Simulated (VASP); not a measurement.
## CuO: relaxation of cell and atoms with PBEsol

Crystal: CuO.

```
Cu O
1.0
     1.99097   -2.15355    0.00000
     1.99097    2.15355    0.00000
     0.00000    0.00000    5.15593
Cu O
2 2
Direct
  0.50000 0.00000 0.00000
  0.00000 0.50000 0.50000
  0.50000 0.50000 0.25000
  0.50000 0.50000 0.75000
```

```json
{
  "Program": "VASP 6.6.1",
  "Task": "relaxation of cell and atoms",
  "Functional": "PBEsol",
  "Potentials or basis": "VASP PAW PBE potentials, release 64 (Cu, O)",
  "Cutoff": "600 eV",
  "k mesh": "9 × 9 × 5",
  "Occupations": "fermi-dirac, width 0.05 eV",
  "Spin": "no spin polarisation",
  "Target pressure": "20 GPa",
  "Dipole correction": "no",
  "Further INCAR settings": "ALGO = Normal; EDIFF = 1e-06; IBRION = 2; EDIFFG = -0.02; NSW = 80; ISIF = 3"
}
```

```yaml
Relaxed_volume: 9.03 Å³/atom
Relaxed_cell: a = 2.786 Å, b = 2.786 Å, c = 5.144 Å, α = 90.00°, β = 90.00°, γ = 115.23°
Space_group_after_relaxing_to_0.1_Å: Cccm (No. 66)
Energy_change_on_relaxing_the_run_minimises_the_enthalpy: +100.1 meV/atom
Ionic_steps: 32
Pressure_after_relaxing: 20.0 GPa
Band_gap_on_the_k_mesh: zero (bands 17 and 18 overlap by 0.50 eV)
```

Stress tensor (GPa, compression positive):
```
20.25  0.00  0.00
 0.00 19.69  0.00
 0.00  0.00 20.20
```

The path:
```csv
step,energy change (eV),largest force (eV/Å),pressure (GPa),volume (Å³)
1,0.0000,0.0000,-5.44,44.21
2,1.5209,0.0000,69.31,33.91
3,0.1699,0.0000,18.82,39.13
4,0.1853,0.0000,19.67,39.01
5,0.1979,0.0000,20.36,38.91
6,0.2015,0.0000,20.41,38.67
7,0.2760,0.0000,21.14,37.97
8,0.2393,0.0000,20.91,38.23
9,0.1941,0.0000,18.20,38.59
10,0.2188,0.0000,19.68,38.38
11,0.2184,0.0000,19.66,38.38
12,0.2171,0.0000,19.61,38.36
13,0.2158,0.0000,19.49,38.31
14,0.2187,0.0000,19.19,38.14
15,0.2601,0.0000,18.31,37.50
16,0.3040,0.0000,17.84,37.10
17,0.2728,0.0000,18.13,37.37
18,0.2748,0.0000,18.00,37.35
19,0.2811,0.0000,18.17,37.29
20,0.2951,0.0000,17.76,37.16
21,0.3299,0.0000,17.53,36.87
22,0.3103,0.0000,17.78,37.03
23,0.3198,0.0000,18.27,36.93
24,0.3503,0.0000,19.67,36.63
25,0.4193,0.0000,22.88,36.05
26,0.4168,0.0000,22.36,36.04
27,0.4159,0.0000,20.85,36.01
28,0.4161,0.0000,20.74,36.00
29,0.4075,0.0000,20.24,36.07
30,0.4046,0.0000,20.28,36.09
31,0.3989,0.0000,19.82,36.14
32,0.4003,0.0000,20.05,36.13
```

Final structure:
```yaml
crystal:
  lattice:
    - [1.49241, -2.35306, 0.00000]
    - [1.49241, 2.35306, 0.00000]
    - [0.00000, 0.00000, 5.14393]
  atoms:
    - { symbol: Cu, position: [0.50000, 0.00000, 0.00000] }
    - { symbol: Cu, position: [0.00000, 0.50000, 0.50000] }
    - { symbol: O, position: [0.50000, 0.50000, 0.25000] }
    - { symbol: O, position: [0.50000, 0.50000, 0.75000] }
```

Levels at points of the mesh, in eV from the Fermi level:
| k point | band 15 | band 16 | band 17 | band 18 | band 19 | band 20 |
| --- | --- | --- | --- | --- | --- | --- |
| (0.00, 0.00, 0.00) | -2.44 | -2.03 | 0.15 | 1.19 | 2.13 | 7.16 |

Run time: 12 min on 1 thread of Intel(R) Xeon(R) Platinum 8559C (Emerald Rapids), with other jobs on the host, peak memory 0.23 GiB.

Caveat: the cell is relaxed towards a set pressure, so the run minimises the enthalpy, not the energy; the volume moved by over 15 % at a fixed basis, so the end points are rough; semilocal functionals underestimate gaps, and a narrow one can read as zero; the PAW data sets were made with another functional, which shifts forces and pressure a little; semilocal functionals often make such compounds metallic where correlation or magnetic order opens a gap, which also shifts bond lengths. With open d or f shells a metallic result of PBEsol can be an artefact of self-interaction; +U or a hybrid may open a gap.
